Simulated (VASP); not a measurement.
# Ga2AsSe4 (Fd-3m) in VASP: single point with PBE

Aim: the single point of Ga2AsSe4 with PBE.

All numbers are computed with VASP 6.6.1; they aren't measurements. Logs are shortened: lines on timing, memory, paths and dates and some standing lists are left out, and cuts for length are marked.

**1. The cell of the first run**

It takes space group Fd-3m (No. 227, cubic). Conventional cell: a = 11.158 Å, b = 11.158 Å, c = 11.158 Å, α = 90.00°, β = 90.00°, γ = 90.00°. Ga (site symmetry -3m) has 6 Se at 2.70 Å within 3.6 Å. As (site symmetry -43m) has 4 Se at 2.58 Å within 3.4 Å. Within 3.4 Å of Se (site symmetry 3m) lie 1 As at 2.58 Å and 3 Ga at 2.70 Å.

**2. Single point, PBE**

INCAR reads:

```
PREC = Accurate
ENCUT = 500
EDIFF = 1E-6
ISMEAR = 0
SIGMA = 0.2
LREAL = F
LASPH = T
NELM = 120
ALGO = Normal
ISIF = 2
LWAVE = F
LCHARG = F
GGA = PE
NBANDS = 68
GGA_COMPAT = F
```

KPOINTS reads:

```
Automatic mesh
0
Gamma
  3 3 3
```

POSCAR reads:

```
Ga2AsSe4
1.0
    0.0000000000      5.5790059816      5.5790059816
    5.5790059816      0.0000000000      5.5790059816
    5.5790059816      5.5790059816      0.0000000000
Ga As Se
4 2 8
Direct
    0.1250000000      0.1250000000      0.6250000000
    0.1250000000      0.6250000000      0.1250000000
    0.1250000000      0.1250000000      0.1250000000
    0.6250000000      0.1250000000      0.1250000000
    0.7500000000      0.7500000000      0.7500000000
    0.5000000000      0.5000000000      0.5000000000
    0.8837256069      0.3488231794      0.8837256069
    0.3488231794      0.8837256069      0.8837256069
    0.8837256069      0.8837256069      0.8837256069
    0.8837256069      0.8837256069      0.3488231794
    0.3662743931      0.3662743931      0.9011768206
    0.3662743931      0.9011768206      0.3662743931
    0.3662743931      0.3662743931      0.3662743931
    0.9011768206      0.3662743931      0.3662743931
```

Potentials or basis: VASP PAW PBE potentials, release 64 (Ga_d, As, Se).

Command:

```bash
$ cat potpaw_PBE.64/Ga_d/POTCAR potpaw_PBE.64/As/POTCAR potpaw_PBE.64/Se/POTCAR > POTCAR
$ mpirun -np 1 vasp_std > vasp.out
```

OUTCAR:

```text
PREC = Accurate
   ENCUT = 500
   EDIFF = 1E-6
   ISMEAR = 0
   LREAL = F
   LASPH = T
   NELM = 120
   ISIF = 2
   GGA = PE

 ion  position               nearest neighbor table
   1  0.125  0.125  0.625-   9 2.70  13 2.70   7 2.70  12 2.70   8 2.70  14 2.70
   2  0.125  0.625  0.125-   9 2.70  13 2.70  10 2.70  11 2.70   8 2.70  14 2.70
   3  0.125  0.125  0.125-  10 2.70  11 2.70   7 2.70   8 2.70  12 2.70  14 2.70
   4  0.625  0.125  0.125-   9 2.70  13 2.70  10 2.70  11 2.70  12 2.70   7 2.70
   5  0.750  0.750  0.750-   7 2.58   8 2.58  10 2.58   9 2.58
   6  0.500  0.500  0.500-  11 2.58  12 2.58  14 2.58  13 2.58
   7  0.884  0.349  0.884-   5 2.58   3 2.70   4 2.70   1 2.70
   8  0.349  0.884  0.884-   5 2.58   3 2.70   1 2.70   2 2.70
   9  0.884  0.884  0.884-   5 2.58   1 2.70   4 2.70   2 2.70
  10  0.884  0.884  0.349-   5 2.58   3 2.70   4 2.70   2 2.70
  11  0.366  0.366  0.901-   6 2.58   3 2.70   4 2.70   2 2.70
  12  0.366  0.901  0.366-   6 2.58   3 2.70   4 2.70   1 2.70
  13  0.366  0.366  0.366-   6 2.58   1 2.70   4 2.70   2 2.70
  14  0.901  0.366  0.366-   6 2.58   3 2.70   1 2.70   2 2.70

  LATTYP: Found a face centered cubic cell.
 ALAT       =    11.1580119632

  Lattice vectors:

 A1 = (   0.0000000000,   5.5790059816,   5.5790059816)
 A2 = (   5.5790059816,   0.0000000000,   5.5790059816)
 A3 = (   5.5790059816,   5.5790059816,   0.0000000000)

Analysis of symmetry for initial positions (statically):
=====================================================================
 Subroutine PRICEL returns:
 Original cell was already a primitive cell.

 Routine SETGRP: Setting up the symmetry group for a
 face centered cubic supercell.

 Subroutine GETGRP returns: Found 48 space group operations
 (whereof 24 operations were pure point group operations)
 out of a pool of 48 trial point group operations.

The static configuration has the point symmetry T_d .
 The point group associated with its full space group is O_h .

Analysis of symmetry for dynamics (positions and initial velocities):
=====================================================================
 Subroutine PRICEL returns:
 Original cell was already a primitive cell.

 Routine SETGRP: Setting up the symmetry group for a
 face centered cubic supercell.

 Subroutine GETGRP returns: Found 48 space group operations
 (whereof 24 operations were pure point group operations)
 out of a pool of 48 trial point group operations.

The dynamic configuration has the point symmetry T_d .
 The point group associated with its full space group is O_h .

 Subroutine INISYM returns: Found 48 space group operations
 (whereof 24 operations are pure point group operations),
 and found     1 'primitive' translations

----------------------------------------------------------------------------------------

                                     Primitive cell

  volume of cell :     347.2966

  direct lattice vectors                    reciprocal lattice vectors
     0.000000000  5.579005982  5.579005982    -0.089621700  0.089621700  0.089621700
     5.579005982  0.000000000  5.579005982     0.089621700 -0.089621700  0.089621700
     5.579005982  5.579005982  0.000000000     0.089621700  0.089621700 -0.089621700

  length of vectors
     7.889905924  7.889905924  7.889905924     0.155229338  0.155229338  0.155229338

  position of ions in fractional coordinates (direct lattice)
     0.125000000  0.125000000  0.625000000
     0.125000000  0.625000000  0.125000000
     0.125000000  0.125000000  0.125000000
     0.625000000  0.125000000  0.125000000
     0.750000000  0.750000000  0.750000000
     0.500000000  0.500000000  0.500000000
     0.883725607  0.348823179  0.883725607
     0.348823179  0.883725607  0.883725607
     0.883725607  0.883725607  0.883725607
     0.883725607  0.883725607  0.348823179
     0.366274393  0.366274393  0.901176821
     0.366274393  0.901176821  0.366274393
     0.366274393  0.366274393  0.366274393
     0.901176821  0.366274393  0.366274393

  ion indices of the primitive-cell ions
   primitive index   ion index
                 1           1
                 2           2
                 3           3
                 4           4
                 5           5
                 6           6
                 7           7
                 8           8
                 9           9
                10          10
                11          11
                12          12
                13          13
                14          14

----------------------------------------------------------------------------------------

 KPOINTS: Automatic mesh

Automatic generation of k-mesh.
 Grid dimensions read from file:
 generate k-points for:    3    3    3

 Generating k-lattice:

  Cartesian coordinates                     Fractional coordinates (reciprocal lattice)
    -0.029873900  0.029873900  0.029873900     0.333333333  0.000000000  0.000000000
     0.029873900 -0.029873900  0.029873900     0.000000000  0.333333333  0.000000000
     0.029873900  0.029873900 -0.029873900     0.000000000  0.000000000  0.333333333

  Length of vectors
     0.051743113  0.051743113  0.051743113

  Shift w.r.t. Gamma in fractional coordinates (k-lattice)
     0.000000000  0.000000000  0.000000000

 Subroutine IBZKPT returns following result:
 ===========================================

 Found      4 irreducible k-points:

 Following reciprocal coordinates:
            Coordinates               Weight
  0.000000  0.000000  0.000000      1.000000
  0.333333  0.000000  0.000000      8.000000
  0.333333  0.333333  0.000000      6.000000
 -0.333333  0.333333  0.000000     12.000000
   k-points           NKPTS =      4   k-points in BZ     NKDIM =      4   number of bands    NBANDS=     68
   number of dos      NEDOS =    301   number of ions     NIONS =     14
   total plane-waves  NPLWV = 216000
   dimension x,y,z NGX =    60 NGY =   60 NGZ =   60
   dimension x,y,z NGXF=   120 NGYF=  120 NGZF=  120
   ions per type =               4   2   8
   NGX,Y,Z   is equivalent  to a cutoff of  12.64, 12.64, 12.64 a.u.
   NGXF,Y,Z  is equivalent  to a cutoff of  25.28, 25.28, 25.28 a.u.
 SYSTEM =  unknown system
   PREC   = accura    normal or accurate (medium, high low for compatibility)
   ISTART =      0    job   : 0-new  1-cont  2-samecut
   ICHARG =      2    charge: 1-file 2-atom 10-const
   ISPIN  =      1    spin polarized calculation?
   LNONCOLLINEAR =      F non collinear calculations
   LSORBIT =      F    spin-orbit coupling
   LASPH  =      T    aspherical Exc in radial PAW
   ENCUT  =  500.0 eV  36.75 Ry    6.06 a.u.  14.39 14.39 14.39*2*pi/ulx,y,z
   NELM   =    120;   NELMIN=  2; NELMDL= -5     # of ELM steps
   EDIFF  = 0.1E-05   stopping-criterion for ELM
   LREAL  =      F    real-space projection
   EDIFFG = 0.1E-04   stopping-criterion for IOM
   NSW    =      0    number of steps for IOM
   IBRION =     -1    ionic relax: 0-MD 1-quasi-New 2-CG
   NFREE  =      0    steps in history (QN), initial steepest desc. (CG)
   ISIF   =      2    stress and relaxation
   ISYM   =      2    0-nonsym 1-usesym 2-fastsym
   POTIM  = 0.5000    time-step for ionic-motion
   TEBEG  =    0.0;   TEEND  =   0.0 temperature during run
   PSTRESS=    0.0 pullay stress
   NELECT =     110.0000    total number of electrons
   NUPDOWN=      -1.0000    fix difference up-down
   EMIN   =  10.00;   EMAX   =-10.00  energy-range for DOS
   EFERMI =   0.00;   METHOD = LEGACY
   ISMEAR =     0;   SIGMA  =   0.20  broadening in eV -4-tet -1-fermi 0-gaus
   EFERMI_NEDOS =   21; number of points for ismear=-14 and -15
   IALGO  =     38    algorithm
   IMIX   =      4    mixing-type and parameters
     AMIX     =   0.40;   BMIX     =  1.00
     AMIX_MAG =   1.60;   BMIX_MAG =  1.00
  volume/ion in A,a.u.               =      24.81       167.41
  Fermi-wavevector in a.u.,A,eV,Ry     =   1.115935  2.108811 16.943484  1.245311
  Thomas-Fermi vector in A             =   2.252544
   LORBIT       =      0    0 simple, 1 ext, 2 COOP (PROOUT), +10 PAW based schemes
   GGA     = PE    functional components
   LHFCALC =     F    Hartree Fock is set to
   AEXX    =    0.0000 exact exchange contribution
   IVDW    =     0    specifies the selected vdW correction
   LEPSILON=     F    determine dielectric tensor
   LRPA    =     F    only Hartree local field effects (RPA)
 non-spin polarized calculation
 Gauss-broadening in eV      SIGMA  =   0.20
  energy-cutoff  :      500.00
  volume of cell :      347.30
 maximum number of plane-waves:      8838
 NGX is ok and might be reduce to    60

 number of electron     110.0000050 magnetization

 Free energy of the ion-electron system (eV)
  ---------------------------------------------------
  ext. energy  EPLUGINS =         0.00000000
  ---------------------------------------------------
  free energy    TOTEN  =       -52.11397502 eV

  energy without entropy =      -51.99483064  energy(sigma->0) =      -52.05440283

 E-fermi :   3.6860     XC(G=0):  -9.2925

 val. band max:        3.6156447860   @ k =   0.3333   0.0000   0.0000
 cond. band min:       3.8488017167   @ k =  -0.3333   0.3333   0.0000
 fundamental gap:      0.2331569307
 Fermi energy:         3.6860033679

 k-point     1 :       0.0000    0.0000    0.0000
  band No.  band energies     occupation
      1     -11.6683      2.00000
      2     -11.6683      2.00000
      3     -11.6683      2.00000
      4     -11.5248      2.00000
      5     -11.5248      2.00000
      6     -11.5177      2.00000
[... 59 lines left out ...]
     66       6.6334      0.00000
     67       6.6334      0.00000

 k-point     2 :       0.3333    0.0000    0.0000
  band No.  band energies     occupation
      1     -11.6777      2.00000
      2     -11.6376      2.00000
      3     -11.6376      2.00000
      4     -11.5545      2.00000
      5     -11.5545      2.00000
      6     -11.5190      2.00000
[... 59 lines left out ...]
     66       7.6037      0.00000
     67       7.6037      0.00000

 k-point     3 :       0.3333    0.3333    0.0000
  band No.  band energies     occupation
      1     -11.6502      2.00000
      2     -11.6423      2.00000
      3     -11.6423      2.00000
      4     -11.5720      2.00000
      5     -11.5426      2.00000
      6     -11.5426      2.00000
[... 59 lines left out ...]
     66       7.3159      0.00000
     67       7.9184      0.00000

 k-point     4 :      -0.3333    0.3333    0.0000
  band No.  band energies     occupation
      1     -11.6599      2.00000
      2     -11.6286      2.00000
      3     -11.6037      2.00000
      4     -11.5889      2.00000
      5     -11.5743      2.00000
      6     -11.5460      2.00000
[... 59 lines left out ...]
     66       8.0112      0.00000
     67       8.2157      0.00000
 [bands above 67 left out]

------------------------ aborting loop because EDIFF is reached ----------------------------------------

  FORCE on cell =-STRESS in cart. coord.  units (eV):
  Direction    XX          YY          ZZ          XY          YZ          ZX
  --------------------------------------------------------------------------------------
  -------------------------------------------------------------------------------------
  Total       -0.8981284     -0.8981284     -0.8981284     -0.0000000      0.0000000      0.0000000
  in kB       -4.1433208     -4.1433208     -4.1433208     -0.0000000      0.0000000      0.0000000
  external PRESSURE =      -4.1433208 kB  Pullay stress =       0.0000000 kB

 VOLUME and BASIS-vectors are now :
 -----------------------------------------------------------------------------
  energy-cutoff  :      500.00
  volume of cell :      347.30
      direct lattice vectors                 reciprocal lattice vectors
     0.000000000  5.579005982  5.579005982    -0.089621700  0.089621700  0.089621700
     5.579005982  0.000000000  5.579005982     0.089621700 -0.089621700  0.089621700
     5.579005982  5.579005982  0.000000000     0.089621700  0.089621700 -0.089621700

 POSITION                                       TOTAL-FORCE (eV/Angst)
 -----------------------------------------------------------------------------------
      4.18425      4.18425      1.39475        -0.000000     -0.000000     -0.000000
      4.18425      1.39475      4.18425        -0.000000     -0.000000     -0.000000
      1.39475      1.39475      1.39475        -0.000000     -0.000000     -0.000000
      1.39475      4.18425      4.18425        -0.000000     -0.000000     -0.000000
      8.36851      8.36851      8.36851        -0.000000     -0.000000     -0.000000
      5.57901      5.57901      5.57901        -0.000000     -0.000000     -0.000000
      6.87640      9.86062      6.87640        -0.021029      0.021029     -0.021029
      9.86062      6.87640      6.87640         0.021029     -0.021029     -0.021029
      9.86062      9.86062      9.86062         0.021029      0.021029      0.021029
      6.87640      6.87640      9.86062        -0.021029     -0.021029      0.021029
      7.07112      7.07112      4.08689         0.021029      0.021029     -0.021029
      7.07112      4.08689      7.07112         0.021029     -0.021029      0.021029
      4.08689      4.08689      4.08689        -0.021029     -0.021029     -0.021029
      4.08689      7.07112      7.07112        -0.021029      0.021029      0.021029
 -----------------------------------------------------------------------------------
    total drift:                                0.000000      0.000000     -0.000000

  FREE ENERGIE OF THE ION-ELECTRON SYSTEM (eV)
  ---------------------------------------------------
  free  energy   TOTEN  =       -52.1139750246 eV

  energy  without entropy=      -51.9948306364  energy(sigma->0) =      -52.05440283
```

It took 3.7 min on 1 thread of Intel Xeon 8481C, shared host; peak memory 0.51 GiB.

Results:

```yaml
Free_energy: -52.1140 eV
Pressure: -0.4 GPa
Largest_force: 0.036 eV/Å
Band_gap_on_the_k_mesh: zero (bands 55 and 56 overlap by 0.97 eV)
```

Forces in eV/Å, atoms in the order of the input:
```
Ga   0.000  0.000  0.000
Ga   0.000  0.000  0.000
Ga   0.000  0.000  0.000
Ga   0.000  0.000  0.000
As   0.000  0.000  0.000
As   0.000  0.000  0.000
Se  -0.021  0.021 -0.021
Se   0.021 -0.021 -0.021
Se   0.021  0.021  0.021
Se  -0.021 -0.021  0.021
Se   0.021  0.021 -0.021
Se   0.021 -0.021  0.021
Se  -0.021 -0.021 -0.021
Se  -0.021  0.021  0.021
```

Levels at points of the mesh, in eV from the Fermi level:
| k point | band 53 | band 54 | band 55 | band 56 | band 57 | band 58 | band 59 | band 60 |
| --- | --- | --- | --- | --- | --- | --- | --- | --- |
| (0.00, 0.00, 0.00) | -1.28 | -1.28 | -0.81 | -0.81 | -0.81 | 0.40 | 0.98 | 0.98 |

The gap in the log of VASP goes by the Fermi energy; the results here count the filled bands.